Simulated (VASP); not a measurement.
Co: single point with revPBE

Co:

```
Co
1.0
     2.20393    0.00000    0.00000
     0.00000    2.20393    0.00000
     0.00000    0.00000    2.20393
Co
1
Direct
  0.00000 0.00000 0.00000
```

This cell differs from its parent crystal: volume scaled by 0.88.

```yaml
Program: VASP 6.6.1
Task: single point
Functional: revPBE
Potentials_or_basis: VASP PAW PBE potentials, release 64 (Co)
Cutoff: 520 eV
k_mesh: 15 × 15 × 15
Occupations: fermi-dirac, width 0.1 eV
Spin: no spin polarisation
```

| Property | Result |
| --- | --- |
| Pressure | 27.9 GPa |

Levels at points of the mesh, in eV from the Fermi level:
```
           k point  band 2  band 3  band 4  band 5  band 6  band 7  band 8  band 9
(0.00, 0.00, 0.00)   -4.15   -4.15    0.56    0.56    0.56   21.66   21.66   21.66
```

It took 3.5 s on 1 thread of Intel(R) Xeon(R) 6975P-C (Granite Rapids), on a shared host, peak memory 0.12 GiB.

Caveat: the PAW data sets were made with another functional, which shifts forces and pressure a little; the run has no spin polarisation. Spin polarisation is off, so any magnetic state and its effect on volume and gap are missing.
